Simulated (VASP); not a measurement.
# ScAl14 in VASP: single point with PBE

Aim: the single point of ScAl14 with PBE.

Program: VASP 6.6.1. These are calculated values, not measurements. Logs are shortened: lines on timing, memory, paths and dates and some standing lists are left out, and cuts for length are marked.

## 1. The cell of the first run

The cell holds a slab with vacuum, 15 atoms: a = 4.949 Å, b = 4.949 Å, c = 21.332 Å, α = 90.00°, β = 90.00°, γ = 120.00°.

## 2. Single point, PBE

INCAR reads:

```
  PREC = Accurate
  ENCUT = 400
  EDIFF = 1E-6
  ISMEAR = 1
  SIGMA = 0.1
  LREAL = F
  LASPH = T
  NELM = 120
  ALGO = Normal
  ISIF = 2
  LWAVE = F
  LCHARG = F
  LDIPOL = T
  IDIPOL = 3
  DIPOL = 0.5 0.5 0.500
  GGA = PE
  NBANDS = 40
  GGA_COMPAT = F
  NELMDL = -8
```

KPOINTS reads:

```
regular mesh
0
Gamma
  6 6 1
```

POSCAR reads:

```
ScAl14
1.0
    4.2859218466      2.4744781319      0.0000000000
   -4.2859218466      2.4744781319      0.0000000000
    0.0000000000      0.0000000000     21.3318491085
Al Sc
14 1
Direct
    0.0009188393      0.0000000000      0.2740691189
    0.3324144940      0.6657478273      0.2740691189
    0.6666666667      0.3342521727      0.2740691189
    0.3307329193      1.0000000000      0.3868515708
    0.6666666667      0.6640662527      0.3868515708
    0.0026004140      0.3359337473      0.3868515708
    0.0000000000      0.6666666667      0.4999980483
    0.3333333333      0.3333333333      0.4999980483
    0.0025990801      0.0000000000      0.6131484997
    0.3307342532      0.6640675866      0.6131484997
    0.6666666667      0.3359324134      0.6131484997
    0.3324158972      1.0000000000      0.7259292093
    0.6666666667      0.6657492306      0.7259292093
    0.0009174361      0.3342507694      0.7259292093
    0.6666666667      1.0000000000      0.4999945709
```

Potentials or basis: VASP PAW PBE potentials, release 64 (Al, Sc_sv).

Launch:

```console
> cat potpaw_PBE.64/Al/POTCAR potpaw_PBE.64/Sc_sv/POTCAR > POTCAR
> mpirun -np 1 vasp_std > vasp.out
```

OUTCAR:

```text
PREC = Accurate
   ENCUT = 400
   EDIFF = 1E-6
   ISMEAR = 1
   LREAL = F
   LASPH = T
   NELM = 120
   ISIF = 2
   GGA = PE
   NELMDL = -8

 ion  position               nearest neighbor table
   1  0.001  0.000  0.274-   2 2.85   3 2.85   2 2.85   3 2.85   3 2.87   2 2.87   4 2.91   6 2.92
                             5 2.92
   2  0.332  0.666  0.274-   3 2.85   1 2.85   3 2.85   1 2.85   1 2.87   3 2.87   6 2.91   5 2.92
                             4 2.92
   3  0.667  0.334  0.274-   2 2.85   1 2.85   2 2.85   1 2.85   1 2.87   2 2.87   5 2.91   6 2.92
                             4 2.92
   4  0.331  0.000  0.387-   6 2.85   5 2.85   6 2.85   5 2.85   5 2.88   6 2.88   1 2.91   8 2.92
                             7 2.92   2 2.92   3 2.92  15 2.93
   5  0.667  0.664  0.387-   4 2.85   6 2.85   6 2.85   4 2.85   6 2.88   4 2.88   3 2.91   7 2.92
                             8 2.92   1 2.92   2 2.92  15 2.93
   6  0.003  0.336  0.387-   4 2.85   5 2.85   5 2.85   4 2.85   5 2.88   4 2.88   2 2.91   8 2.92
                             7 2.92   1 2.92   3 2.92  15 2.93
   7  0.000  0.667  0.500-   8 2.86   8 2.86   8 2.86  15 2.86  15 2.86  15 2.86   5 2.92   4 2.92
                             6 2.92  10 2.92   9 2.92  11 2.92
   8  0.333  0.333  0.500-   7 2.86   7 2.86   7 2.86  15 2.86  15 2.86  15 2.86   6 2.92   4 2.92
                             5 2.92   9 2.92  10 2.92  11 2.92
   9  0.003  0.000  0.613-  10 2.85  11 2.85  11 2.85  10 2.85  11 2.88  10 2.88  12 2.91   7 2.92
                             8 2.92  14 2.92  13 2.92  15 2.93
  10  0.331  0.664  0.613-   9 2.85  11 2.85   9 2.85  11 2.85  11 2.88   9 2.88  14 2.91   7 2.92
                             8 2.92  12 2.92  13 2.92  15 2.93
  11  0.667  0.336  0.613-  10 2.85   9 2.85   9 2.85  10 2.85   9 2.88  10 2.88  13 2.91   7 2.92
                             8 2.92  14 2.92  12 2.92  15 2.93
  12  0.332  0.000  0.726-  14 2.85  13 2.85  14 2.85  13 2.85  13 2.87  14 2.87   9 2.91  10 2.92
                            11 2.92
  13  0.667  0.666  0.726-  12 2.85  14 2.85  14 2.85  12 2.85  14 2.87  12 2.87  11 2.91   9 2.92
                            10 2.92
  14  0.001  0.334  0.726-  12 2.85  13 2.85  13 2.85  12 2.85  13 2.87  12 2.87  10 2.91   9 2.92
                            11 2.92
  15  0.667  0.000  0.500-   7 2.86   8 2.86   8 2.86   7 2.86   7 2.86   8 2.86   5 2.93   6 2.93
                             4 2.93   9 2.93  11 2.93  10 2.93

  LATTYP: Found a hexagonal cell.
 ALAT       =     4.9489562637
 C/A-ratio  =     4.3103733336

  Lattice vectors:

 A1 = (   4.2859218466,   2.4744781319,   0.0000000000)
 A2 = (  -4.2859218466,   2.4744781319,   0.0000000000)
 A3 = (   0.0000000000,   0.0000000000,  21.3318491085)

Analysis of symmetry for initial positions (statically):
=====================================================================
 Subroutine PRICEL returns:
 Original cell was already a primitive cell.

 Routine SETGRP: Setting up the symmetry group for a
 hexagonal supercell.

 Subroutine GETGRP returns: Found  6 space group operations
 (whereof  2 operations were pure point group operations)
 out of a pool of 24 trial point group operations.

The static configuration has the point symmetry C_1h.
 The point group associated with its full space group is C_3v.

Analysis of symmetry for dynamics (positions and initial velocities):
=====================================================================
 Subroutine PRICEL returns:
 Original cell was already a primitive cell.

 Routine SETGRP: Setting up the symmetry group for a
 hexagonal supercell.

 Subroutine GETGRP returns: Found  6 space group operations
 (whereof  2 operations were pure point group operations)
 out of a pool of 24 trial point group operations.

The dynamic configuration has the point symmetry C_1h.
 The point group associated with its full space group is C_3v.

 Subroutine INISYM returns: Found  6 space group operations
 (whereof  2 operations are pure point group operations),
 and found     1 'primitive' translations

----------------------------------------------------------------------------------------

                                     Primitive cell

  volume of cell :     452.4664

  direct lattice vectors                    reciprocal lattice vectors
     4.285921847  2.474478132  0.000000000     0.116661017  0.202062808  0.000000000
    -4.285921847  2.474478132  0.000000000    -0.116661017  0.202062808  0.000000000
     0.000000000  0.000000000 21.331849108     0.000000000  0.000000000  0.046878261

  length of vectors
     4.948956264  4.948956264 21.331849108     0.233322033  0.233322033  0.046878261

  position of ions in fractional coordinates (direct lattice)
     0.000918839  0.000000000  0.274069119
     0.332414494  0.665747827  0.274069119
     0.666666667  0.334252173  0.274069119
     0.330732919  0.000000000  0.386851571
     0.666666667  0.664066253  0.386851571
     0.002600414  0.335933747  0.386851571
     0.000000000  0.666666667  0.499998048
     0.333333333  0.333333333  0.499998048
     0.002599080  0.000000000  0.613148500
     0.330734253  0.664067587  0.613148500
     0.666666667  0.335932413  0.613148500
     0.332415897  0.000000000  0.725929209
     0.666666667  0.665749231  0.725929209
     0.000917436  0.334250769  0.725929209
     0.666666667  0.000000000  0.499994571

  ion indices of the primitive-cell ions
   primitive index   ion index
                 1           1
                 2           2
                 3           3
                 4           4
                 5           5
                 6           6
                 7           7
                 8           8
                 9           9
                10          10
                11          11
                12          12
                13          13
                14          14
                15          15

----------------------------------------------------------------------------------------

 KPOINTS: regular mesh

Automatic generation of k-mesh.
 Grid dimensions read from file:
 generate k-points for:    6    6    1

 Generating k-lattice:

  Cartesian coordinates                     Fractional coordinates (reciprocal lattice)
     0.019443503  0.033677135  0.000000000     0.166666667  0.000000000  0.000000000
    -0.019443503  0.033677135  0.000000000     0.000000000  0.166666667  0.000000000
     0.000000000  0.000000000  0.046878261     0.000000000  0.000000000  1.000000000

  Length of vectors
     0.038887006  0.038887006  0.046878261

  Shift w.r.t. Gamma in fractional coordinates (k-lattice)
     0.000000000  0.000000000  0.000000000

 Subroutine IBZKPT returns following result:
 ===========================================

 Found      7 irreducible k-points:

 Following reciprocal coordinates:
            Coordinates               Weight
  0.000000  0.000000  0.000000      1.000000
  0.166667  0.000000  0.000000      6.000000
  0.333333  0.000000  0.000000      6.000000
  0.500000  0.000000  0.000000      3.000000
  0.166667  0.166667  0.000000      6.000000
  0.333333  0.166667  0.000000     12.000000
  0.333333  0.333333  0.000000      2.000000
   k-points           NKPTS =      7   k-points in BZ     NKDIM =      7   number of bands    NBANDS=     40
   number of dos      NEDOS =    301   number of ions     NIONS =     15
   total plane-waves  NPLWV = 143360
   dimension x,y,z NGX =    32 NGY =   32 NGZ =  140
   dimension x,y,z NGXF=    64 NGYF=   64 NGZF=  280
   ions per type =              14   1
   NGX,Y,Z   is equivalent  to a cutoff of  10.75, 10.75, 10.91 a.u.
   NGXF,Y,Z  is equivalent  to a cutoff of  21.50, 21.50, 21.82 a.u.
 SYSTEM =  unknown system
   PREC   = accura    normal or accurate (medium, high low for compatibility)
   ISTART =      0    job   : 0-new  1-cont  2-samecut
   ICHARG =      2    charge: 1-file 2-atom 10-const
   ISPIN  =      1    spin polarized calculation?
   LNONCOLLINEAR =      F non collinear calculations
   LSORBIT =      F    spin-orbit coupling
   LASPH  =      T    aspherical Exc in radial PAW
   ENCUT  =  400.0 eV  29.40 Ry    5.42 a.u.   8.07  8.07 34.79*2*pi/ulx,y,z
   NELM   =    120;   NELMIN=  2; NELMDL= -8     # of ELM steps
   EDIFF  = 0.1E-05   stopping-criterion for ELM
   LREAL  =      F    real-space projection
   EDIFFG = 0.1E-04   stopping-criterion for IOM
   NSW    =      0    number of steps for IOM
   IBRION =     -1    ionic relax: 0-MD 1-quasi-New 2-CG
   NFREE  =      0    steps in history (QN), initial steepest desc. (CG)
   ISIF   =      2    stress and relaxation
   ISYM   =      2    0-nonsym 1-usesym 2-fastsym
   POTIM  = 0.5000    time-step for ionic-motion
   TEBEG  =    0.0;   TEEND  =   0.0 temperature during run
   PSTRESS=    0.0 pullay stress
   NELECT =      53.0000    total number of electrons
   NUPDOWN=      -1.0000    fix difference up-down
   EMIN   =  10.00;   EMAX   =-10.00  energy-range for DOS
   EFERMI =   0.00;   METHOD = LEGACY
   ISMEAR =     1;   SIGMA  =   0.10  broadening in eV -4-tet -1-fermi 0-gaus
   EFERMI_NEDOS =   21; number of points for ismear=-14 and -15
   IALGO  =     38    algorithm
   IMIX   =      4    mixing-type and parameters
     AMIX     =   0.40;   BMIX     =  1.00
     AMIX_MAG =   1.60;   BMIX_MAG =  1.00
  volume/ion in A,a.u.               =      30.16       203.56
  Fermi-wavevector in a.u.,A,eV,Ry     =   0.801010  1.513690  8.729732  0.641617
  Thomas-Fermi vector in A             =   1.908415
   LORBIT       =      0    0 simple, 1 ext, 2 COOP (PROOUT), +10 PAW based schemes
   GGA     = PE    functional components
   LHFCALC =     F    Hartree Fock is set to
   AEXX    =    0.0000 exact exchange contribution
   IVDW    =     0    specifies the selected vdW correction
   LEPSILON=     F    determine dielectric tensor
   LRPA    =     F    only Hartree local field effects (RPA)
 non-spin polarized calculation
 Methfessel and Paxton  Order N= 1 SIGMA  =   0.10
  energy-cutoff  :      400.00
  volume of cell :      452.47
 maximum number of plane-waves:      8248
   NGX = 17   NGY = 17   NGZ = 69

 dipolmoment           0.000000      0.000000     -0.000129 electrons x Angstroem

 number of electron      53.0000005 magnetization

 dipolmoment           0.000000      0.000000      0.000001 electrons x Angstroem

 Free energy of the ion-electron system (eV)
  ---------------------------------------------------
  ext. energy  EPLUGINS =         0.00000000
  ---------------------------------------------------
  free energy    TOTEN  =       -57.13359061 eV

  energy without entropy =      -57.13177329  energy(sigma->0) =      -57.13298484

 E-fermi :   2.5601     XC(G=0):  -6.5728

 val. band max:        2.5488421842   @ k =   0.1667   0.0000   0.0000
 cond. band min:       2.5670483655   @ k =   0.3333   0.0000   0.0000
 fundamental gap:      0.0182061813
 Fermi energy:         2.5601488361

 k-point     1 :       0.0000    0.0000    0.0000
  band No.  band energies     occupation
      1     -46.2919      2.00000
      2     -25.0352      2.00000
      3     -25.0352      2.00000
      4     -24.9619      2.00000
      5      -7.8106      2.00000
      6      -7.4635      2.00000
[... 30 lines left out ...]
     37       4.3069     -0.00000
     38       4.3069     -0.00000
[... 244 lines left out ...]
     37       5.4309      0.00000
     38       5.8656      0.00000
 [bands above 38 left out]

------------------------ aborting loop because EDIFF is reached ----------------------------------------

 vacuum level on the upper side and lower side of the slab       (xc-potential included)        -0.351        -0.348

  FORCE on cell =-STRESS in cart. coord.  units (eV):
  Direction    XX          YY          ZZ          XY          YZ          ZX
  --------------------------------------------------------------------------------------
  -------------------------------------------------------------------------------------
  Total       -2.5312003     -2.5312003     -0.2587806      0.0000000      0.0000000      0.0000000
  in kB       -8.9629451     -8.9629451     -0.9163385      0.0000000      0.0000000      0.0000000
  external PRESSURE =      -6.2807429 kB  Pullay stress =       0.0000000 kB

 VOLUME and BASIS-vectors are now :
 -----------------------------------------------------------------------------
  energy-cutoff  :      400.00
  volume of cell :      452.47
      direct lattice vectors                 reciprocal lattice vectors
     4.285921847  2.474478132  0.000000000     0.116661017  0.202062808  0.000000000
    -4.285921847  2.474478132  0.000000000    -0.116661017  0.202062808  0.000000000
     0.000000000  0.000000000 21.331849108     0.000000000  0.000000000  0.046878261

 POSITION                                       TOTAL-FORCE (eV/Angst)
 -----------------------------------------------------------------------------------
      0.00394      0.00227      5.84640        -0.050774     -0.029315     -0.004177
     -1.42864      2.46993      5.84640        -0.000000      0.058629     -0.004177
      1.42470      2.47675      5.84640         0.050774     -0.029315     -0.004177
      1.41750      0.81839      8.25226         0.040731      0.023516      0.021069
      0.01115      3.29287      8.25226        -0.040731      0.023516      0.021069
     -1.42864      0.83770      8.25226        -0.000000     -0.047033      0.021069
     -2.85728      1.64965     10.66588        -0.000000     -0.000000      0.000132
      0.00000      1.64965     10.66588        -0.000000     -0.000000      0.000132
      0.01114      0.00643     13.07959        -0.040851     -0.023585     -0.021634
     -1.42864      2.46162     13.07959        -0.000000      0.047170     -0.021634
      1.41750      2.48091     13.07959         0.040851     -0.023585     -0.021634
      1.42471      0.82256     15.48541         0.050774      0.029314      0.004279
      0.00393      3.29703     15.48541        -0.050774      0.029314      0.004279
     -1.42864      0.82937     15.48541        -0.000000     -0.058629      0.004279
      2.85728      1.64965     10.66581        -0.000000     -0.000000      0.001129
 -----------------------------------------------------------------------------------
    total drift:                               -0.000036     -0.000021      0.000111

  FREE ENERGIE OF THE ION-ELECTRON SYSTEM (eV)
  ---------------------------------------------------
  free  energy   TOTEN  =       -57.1335906131 eV

  energy  without entropy=      -57.1317732941  energy(sigma->0) =      -57.13298484

 vacuum level on the upper side and lower side of the slab         6.276         6.278
```

Run time: 4 min. Hardware: 1 thread of Intel Xeon 8481C, shared host; peak memory 0.39 GiB.

Results:

```yaml
Free_energy: -57.1336 eV
Largest_force: 0.059 eV/Å
Band_gap_on_the_k_mesh: zero (an odd number of electrons rules out a gap without spin polarisation)
```

Forces on the atoms (eV/Å):
```
Al  -0.051 -0.029 -0.004
Al   0.000  0.059 -0.004
Al   0.051 -0.029 -0.004
Al   0.041  0.024  0.021
Al  -0.041  0.024  0.021
Al   0.000 -0.047  0.021
Al   0.000  0.000  0.000
Al   0.000  0.000  0.000
Al  -0.041 -0.024 -0.022
Al   0.000  0.047 -0.022
Al   0.041 -0.024 -0.022
Al   0.051  0.029  0.004
Al  -0.051  0.029  0.004
Al   0.000 -0.059  0.004
Sc   0.000  0.000  0.001
```
